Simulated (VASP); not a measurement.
C, 2 atoms in the cell. Symmetry: Fd-3m, No. 227, cubic system. Conventional cell: a = 3.531 Å, b = 3.531 Å, c = 3.531 Å, α = 90.00°, β = 90.00°, γ = 90.00°. Within 2.0 Å of C (site symmetry -43m) lie 4 C at 1.53 Å. 

```yaml
Program: VASP 6.6.1
Task: single point
Functional: LDA
Potentials_or_basis: VASP PAW LDA potentials, release 64 (C_h)
Cutoff: 1300 eV
k_mesh: 12 × 12 × 12
Occupations: gaussian, width 0.02 eV
Spin: no spin polarisation
Dipole_correction: no
Further_INCAR_settings: ALGO = Normal; EDIFF = 1e-06; NBANDS = 11
```

Potentials or basis: VASP PAW LDA potentials, release 64 (C_h).

The run is started by

```bash
$ cat potpaw_LDA.64/C_h/POTCAR > POTCAR
$ mpirun -np 1 vasp_std > vasp.out
```

Hardware: 1 thread of AMD EPYC 7R13 Processor (Zen 3) (shared host).

Q: How long does it take, and how much memory?

A: It took 16 s on 1 thread of AMD EPYC 7R13 Processor (Zen 3), on a shared host, peak memory 0.12 GiB. Counts: scf iterations 11, k points 72.
